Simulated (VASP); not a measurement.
# Rh (Fm-3m) in VASP: a series of runs

The runs below take Rh through single point, with PBE.

Program: VASP 6.6.1. These are calculated values, not measurements. Logs are shortened: lines on timing, memory, paths and dates and some standing lists are left out, and cuts for length are marked.

### Step 1. The cell of the first run

It takes space group Fm-3m (No. 225, cubic). Conventional cell: a = 3.638 Å, b = 3.638 Å, c = 3.638 Å, α = 90.00°, β = 90.00°, γ = 90.00°. Rh (site symmetry m-3m) has 12 Rh at 2.57 Å within 3.4 Å.

### Step 2. Single point, PBE (strain -0.050 along x and y, -0.050 along z)

Input file INCAR:

```
SYSTEM = Rh
PREC = Accurate
ENCUT = 520
EDIFF = 1E-6
ISMEAR = 0
SIGMA = 0.15
LREAL = .False.
LASPH = .True.
NELM = 80
ALGO = Fast
ISIF = 2
LWAVE = .False.
LCHARG = .False.
GGA = PE
NBANDS = 14
```

Input file KPOINTS:

```
Automatic mesh
0
Gamma
  26 26 26
  0 0 0
```

Input file POSCAR:

```
Rh
1.0
    0.0000000000      1.8192171413      1.8192171413
    1.8192171413      0.0000000000      1.8192171413
    1.8192171413      1.8192171413      0.0000000000
Rh
1
Direct
    0.0000000000      0.0000000000      0.0000000000
```

Potentials or basis: VASP PAW PBE potentials, release 64 (Rh_pv).

The run is started by

```bash
> cat potpaw_PBE.64/Rh_pv/POTCAR > POTCAR
> mpirun -np 1 vasp_std > vasp.out
```

OUTCAR:

```text
SYSTEM = Rh
   PREC = Accurate
   ENCUT = 520
   EDIFF = 1E-6
   ISMEAR = 0
   LREAL = .False.
   LASPH = .True.
   NELM = 80
   ISIF = 2
   GGA = PE

 ion  position               nearest neighbor table
   1  0.000  0.000  0.000-

  LATTYP: Found a face centered cubic cell.
 ALAT       =     3.6384342826

  Lattice vectors:

 A1 = (   0.0000000000,   1.8192171413,   1.8192171413)
 A2 = (   1.8192171413,   0.0000000000,   1.8192171413)
 A3 = (   1.8192171413,   1.8192171413,   0.0000000000)

Analysis of symmetry for initial positions (statically):
=====================================================================
 Subroutine PRICEL returns:
 Original cell was already a primitive cell.

 Routine SETGRP: Setting up the symmetry group for a
 face centered cubic supercell.

 Subroutine GETGRP returns: Found 48 space group operations
 (whereof 48 operations were pure point group operations)
 out of a pool of 48 trial point group operations.

The static configuration has the point symmetry O_h .

Analysis of symmetry for dynamics (positions and initial velocities):
=====================================================================
 Subroutine PRICEL returns:
 Original cell was already a primitive cell.

 Routine SETGRP: Setting up the symmetry group for a
 face centered cubic supercell.

 Subroutine GETGRP returns: Found 48 space group operations
 (whereof 48 operations were pure point group operations)
 out of a pool of 48 trial point group operations.

The dynamic configuration has the point symmetry O_h .

 Subroutine INISYM returns: Found 48 space group operations
 (whereof 48 operations are pure point group operations),
 and found     1 'primitive' translations

----------------------------------------------------------------------------------------

                                     Primitive cell

  volume of cell :      12.0416

  direct lattice vectors                    reciprocal lattice vectors
     0.000000000  1.819217141  1.819217141    -0.274843496  0.274843496  0.274843496
     1.819217141  0.000000000  1.819217141     0.274843496 -0.274843496  0.274843496
     1.819217141  1.819217141  0.000000000     0.274843496  0.274843496 -0.274843496

  length of vectors
     2.572761554  2.572761554  2.572761554     0.476042900  0.476042900  0.476042900

  position of ions in fractional coordinates (direct lattice)
     0.000000000  0.000000000  0.000000000

  ion indices of the primitive-cell ions
   primitive index   ion index
                 1           1

----------------------------------------------------------------------------------------

 KPOINTS: Automatic mesh

Automatic generation of k-mesh.
 Grid dimensions read from file:
 generate k-points for:   26   26   26

 Generating k-lattice:

  Cartesian coordinates                     Fractional coordinates (reciprocal lattice)
    -0.010570904  0.010570904  0.010570904     0.038461538  0.000000000  0.000000000
     0.010570904 -0.010570904  0.010570904     0.000000000  0.038461538  0.000000000
     0.010570904  0.010570904 -0.010570904     0.000000000  0.000000000  0.038461538

  Length of vectors
     0.018309342  0.018309342  0.018309342

  Shift w.r.t. Gamma in fractional coordinates (k-lattice)
     0.000000000  0.000000000  0.000000000

 Subroutine IBZKPT returns following result:
 ===========================================

 Found    511 irreducible k-points:

 Following reciprocal coordinates:
            Coordinates               Weight
  0.000000  0.000000  0.000000      1.000000
  0.038462  0.000000  0.000000      8.000000
  0.076923  0.000000  0.000000      8.000000
  0.115385  0.000000  0.000000      8.000000
  0.153846  0.000000  0.000000      8.000000
  0.192308  0.000000  0.000000      8.000000
[... 16 lines left out ...]
  0.346154  0.038462  0.000000     24.000000
  0.384615  0.038462  0.000000     24.000000
 [... further k-points ...]
   k-points           NKPTS =    511   k-points in BZ     NKDIM =    511   number of bands    NBANDS=     14
   number of dos      NEDOS =    301   number of ions     NIONS =      1
   total plane-waves  NPLWV =   8000
   dimension x,y,z NGX =    20 NGY =   20 NGZ =   20
   dimension x,y,z NGXF=    40 NGYF=   40 NGZF=   40
   ions per type =               1
   NGX,Y,Z   is equivalent  to a cutoff of  12.92, 12.92, 12.92 a.u.
   NGXF,Y,Z  is equivalent  to a cutoff of  25.85, 25.85, 25.85 a.u.
 SYSTEM =  Rh
   PREC   = accura    normal or accurate (medium, high low for compatibility)
   ISTART =      0    job   : 0-new  1-cont  2-samecut
   ICHARG =      2    charge: 1-file 2-atom 10-const
   ISPIN  =      1    spin polarized calculation?
   LNONCOLLINEAR =      F non collinear calculations
   LSORBIT =      F    spin-orbit coupling
   LASPH  =      T    aspherical Exc in radial PAW
   ENCUT  =  520.0 eV  38.22 Ry    6.18 a.u.   4.78  4.78  4.78*2*pi/ulx,y,z
   NELM   =     80;   NELMIN=  2; NELMDL= -5     # of ELM steps
   EDIFF  = 0.1E-05   stopping-criterion for ELM
   LREAL  =      F    real-space projection
   EDIFFG = 0.1E-04   stopping-criterion for IOM
   NSW    =      0    number of steps for IOM
   IBRION =     -1    ionic relax: 0-MD 1-quasi-New 2-CG
   NFREE  =      0    steps in history (QN), initial steepest desc. (CG)
   ISIF   =      2    stress and relaxation
   ISYM   =      2    0-nonsym 1-usesym 2-fastsym
   POTIM  = 0.5000    time-step for ionic-motion
   TEBEG  =    0.0;   TEEND  =   0.0 temperature during run
   PSTRESS=    0.0 pullay stress
   NELECT =      15.0000    total number of electrons
   NUPDOWN=      -1.0000    fix difference up-down
   EMIN   =  10.00;   EMAX   =-10.00  energy-range for DOS
   EFERMI =   0.00;   METHOD = LEGACY
   ISMEAR =     0;   SIGMA  =   0.15  broadening in eV -4-tet -1-fermi 0-gaus
   EFERMI_NEDOS =   21; number of points for ismear=-14 and -15
   IALGO  =     68    algorithm
   IMIX   =      4    mixing-type and parameters
     AMIX     =   0.40;   BMIX     =  1.00
     AMIX_MAG =   1.60;   BMIX_MAG =  1.00
  volume/ion in A,a.u.               =      12.04        81.26
  Fermi-wavevector in a.u.,A,eV,Ry     =   1.761479  3.328712 42.216252  3.102807
  Thomas-Fermi vector in A             =   2.830040
   LORBIT       =      0    0 simple, 1 ext, 2 COOP (PROOUT), +10 PAW based schemes
   GGA     = PE    functional components
   LHFCALC =     F    Hartree Fock is set to
   AEXX    =    0.0000 exact exchange contribution
   IVDW    =     0    specifies the selected vdW correction
   LEPSILON=     F    determine dielectric tensor
   LRPA    =     F    only Hartree local field effects (RPA)
 non-spin polarized calculation
 RMM-DIIS sequential band-by-band and
 Gauss-broadening in eV      SIGMA  =   0.15
  energy-cutoff  :      520.00
  volume of cell :       12.04
 maximum number of plane-waves:       333
   NGX =  9   NGY =  9   NGZ =  9

 number of electron      15.0000005 magnetization

 Free energy of the ion-electron system (eV)
  ---------------------------------------------------
  ext. energy  EPLUGINS =         0.00000000
  ---------------------------------------------------
  free energy    TOTEN  =        -6.94849724 eV

  energy without entropy =       -6.93672849  energy(sigma->0) =       -6.94261286

 E-fermi :  14.5067     XC(G=0): -14.9050

 val. band max:       14.4982806269   @ k =  -0.3462   0.1154   0.0385
 cond. band min:      14.5198429416   @ k =   0.5000   0.2692   0.1154
 fundamental gap:      0.0215623147
 Fermi energy:        14.5067468847

 k-point     1 :       0.0000    0.0000    0.0000
  band No.  band energies     occupation
      1     -32.1026      2.00000
      2     -32.1026      2.00000
      3     -32.1026      2.00000
      4       5.5533      2.00000
      5      10.7328      2.00000
      6      10.7328      2.00000
      7      10.7328      2.00000
      8      13.3037      2.00000
      9      13.3037      2.00000
     10      30.3130      0.00000
     11      34.6546      0.00000
     12      36.5567      0.00000
     13      36.5567      0.00000
     14      36.5567      0.00000

 k-point     2 :       0.0385    0.0000    0.0000
  band No.  band energies     occupation
      1     -32.1202      2.00000
      2     -32.1049      2.00000
      3     -32.1049      2.00000
      4       5.6220      2.00000
      5      10.6985      2.00000
      6      10.7616      2.00000
      7      10.7616      2.00000
      8      13.2855      2.00000
      9      13.2855      2.00000
     10      30.4253      0.00000
     11      34.6544      0.00000
     12      36.1865      0.00000
     13      36.6658      0.00000
     14      36.6658      0.00000

 k-point     3 :       0.0769    0.0000    0.0000
  band No.  band energies     occupation
      1     -32.1717      2.00000
      2     -32.1116      2.00000
      3     -32.1116      2.00000
      4       5.8232      2.00000
      5      10.6042      2.00000
      6      10.8429      2.00000
      7      10.8429      2.00000
      8      13.2376      2.00000
      9      13.2376      2.00000
     10      30.7485      0.00000
     11      34.6531      0.00000
     12      35.3049      0.00000
     13      36.9884      0.00000
     14      36.9884      0.00000

 k-point     4 :       0.1154    0.0000    0.0000
  band No.  band energies     occupation
      1     -32.2536      2.00000
      2     -32.1223      2.00000
      3     -32.1223      2.00000
      4       6.1404      2.00000
      5      10.4762      2.00000
      6      10.9603      2.00000
      7      10.9603      2.00000
      8      13.1811      2.00000
      9      13.1811      2.00000
     10      31.2386      0.00000
     11      34.2207      0.00000
     12      34.6591      0.00000
     13      37.5117      0.00000
     14      37.5117      0.00000

 k-point     5 :       0.1538    0.0000    0.0000
  band No.  band energies     occupation
      1     -32.3607      2.00000
      2     -32.1364      2.00000
      3     -32.1364      2.00000
      4       6.5400      2.00000
      5      10.3608      2.00000
      6      11.0835      2.00000
      7      11.0835      2.00000
      8      13.1523      2.00000
      9      13.1523      2.00000
     10      31.8092      0.00000
     11      33.1138      0.00000
[... 276 lines left out ...]
 k-point    22 :       0.3077    0.0385    0.0000
  band No.  band energies     occupation
      1     -32.8492      2.00000
      2     -32.2173      2.00000
      3     -32.2002      2.00000
      4       7.5759      2.00000
      5      10.9995      2.00000
      6      11.1210      2.00000
      7      11.2353      2.00000
      8      13.7507      2.00000
      9      14.0890      1.99992
     10      29.2345      0.00000
     11      32.3037      0.00000
     12      34.6570      0.00000
     13      39.7646      0.00000
     14      40.8676      0.00000

 k-point    23 :       0.3462    0.0385    0.0000
  band No.  band energies     occupation
      1     -32.9726      2.00000
      2     -32.2332      2.00000
      3     -32.2189      2.00000
      4       7.5328      2.00000
      5      10.8854      2.00000
      6      11.0058      2.00000
      7      11.9718      2.00000
      8      14.2148      1.99408
      9      14.4346      1.50376
     10      28.1507      0.00000
     11      31.6585      0.00000
     12      34.6571      0.00000
     13      39.0127      0.00000
     14      40.0024      0.00000

 k-point    24 :       0.3846    0.0385    0.0000
  band No.  band energies     occupation
      1     -33.0787      2.00000
      2     -32.2461      2.00000
      3     -32.2359      2.00000
      4       7.4434      2.00000
      5      10.7617      2.00000
      6      10.8883      2.00000
      7      12.7815      2.00000
      8      14.7246      0.03999
      9      14.7629      0.01572
     10      27.0398      0.00000
     11      31.0087      0.00000
     12      34.6571      0.00000
     13      38.1558      0.00000
     14      38.9317      0.00000

 [... further k-points ...]
[... 5 lines left out ...]
  --------------------------------------------------------------------------------------
  -------------------------------------------------------------------------------------
  Total        4.4141632      4.4141632      4.4141632     -0.0000000     -0.0000000      0.0000000
  in kB      587.3207651    587.3207651    587.3207651     -0.0000000     -0.0000000      0.0000000
  external PRESSURE =     587.3207651 kB  Pullay stress =       0.0000000 kB

 VOLUME and BASIS-vectors are now :
 -----------------------------------------------------------------------------
  energy-cutoff  :      520.00
  volume of cell :       12.04
      direct lattice vectors                 reciprocal lattice vectors
     0.000000000  1.819217141  1.819217141    -0.274843496  0.274843496  0.274843496
     1.819217141  0.000000000  1.819217141     0.274843496 -0.274843496  0.274843496
     1.819217141  1.819217141  0.000000000     0.274843496  0.274843496 -0.274843496

 POSITION                                       TOTAL-FORCE (eV/Angst)
 -----------------------------------------------------------------------------------
      0.00000      0.00000      0.00000         0.000000      0.000000      0.000000
 -----------------------------------------------------------------------------------
    total drift:                                0.000000     -0.000000      0.000000

  FREE ENERGIE OF THE ION-ELECTRON SYSTEM (eV)
  ---------------------------------------------------
  free  energy   TOTEN  =        -6.9484972356 eV

  energy  without entropy=       -6.9367284912  energy(sigma->0) =       -6.94261286
```

Run time: 2.6 min. Hardware: 1 thread of Intel Xeon 8259CL, shared host; peak memory 0.19 GiB.

What came out:

```
Free energy            : -6.9485 eV
Pressure               : 58.7 GPa
Band gap on the k mesh : zero (an odd number of electrons rules out a gap without spin polarisation)
```

Caveat: the cell differs from its parent crystal (strain -0.050 along x and y, -0.050 along z); the cell stands under pressure.

### Step 3. Single point, PBE (strain -0.025 along x and y, -0.025 along z)

Input file INCAR:

```
SYSTEM = Rh
PREC     = Accurate       ! precision mode
ENCUT    = 520            ! plane-wave cutoff, eV
EDIFF    = 1E-6           ! SCF threshold, eV
ISMEAR   = 0              ! smearing method
SIGMA    = 0.15           ! smearing width, eV
LREAL    = .FALSE.        ! projectors in reciprocal space
LASPH    = .TRUE.         ! aspherical terms in the spheres
NELM     = 80             ! most SCF steps
ALGO     = Normal         ! electronic algorithm
ISIF     = 2              ! what is computed and relaxed
LWAVE    = .FALSE.        ! write WAVECAR
LCHARG   = .FALSE.        ! write CHGCAR
GGA      = PE             ! functional
NBANDS   = 14             ! bands
```

Input file KPOINTS:

```
Automatic mesh
0
G
  26 26 26
  0 0 0
```

Input file POSCAR:

```
Rh
1.0
    0.0000000000      1.8670912766      1.8670912766
    1.8670912766      0.0000000000      1.8670912766
    1.8670912766      1.8670912766      0.0000000000
Rh
1
Direct
    0.0000000000      0.0000000000      0.0000000000
```

Potentials or basis: VASP PAW PBE potentials, release 64 (Rh_pv).

The run is started by

```bash
> cat potpaw_PBE.64/Rh_pv/POTCAR > POTCAR
> mpirun -np 1 vasp_std > vasp.out
```

Wall time 1.8 min (1 thread of Intel Xeon 8259CL, shared host); peak memory 0.2 GiB.

Results (log left out):

```
Free energy            : -7.1938 eV
Pressure               : 23.9 GPa
Band gap on the k mesh : zero (an odd number of electrons rules out a gap without spin polarisation)
```

Levels at points of the mesh, in eV from the Fermi level:
```tsv
k point	band 4	band 5	band 6	band 7	band 8	band 9	band 10	band 11
(0.00, 0.00, 0.00)	-8.36	-3.35	-3.35	-3.35	-1.07	-1.07	15.95	20.37
(0.50, 0.00, 0.00)	-6.58	-3.44	-3.44	0.64	0.64	0.68	9.23	15.48
(0.50, 0.50, 0.00)	-6.85	-6.45	0.60	1.09	1.09	3.35	13.00	13.66
```

Caveat: the cell differs from its parent crystal (strain -0.025 along x and y, -0.025 along z); the cell stands under pressure.

The gap in the log of VASP goes by the Fermi energy; the results here count the filled bands.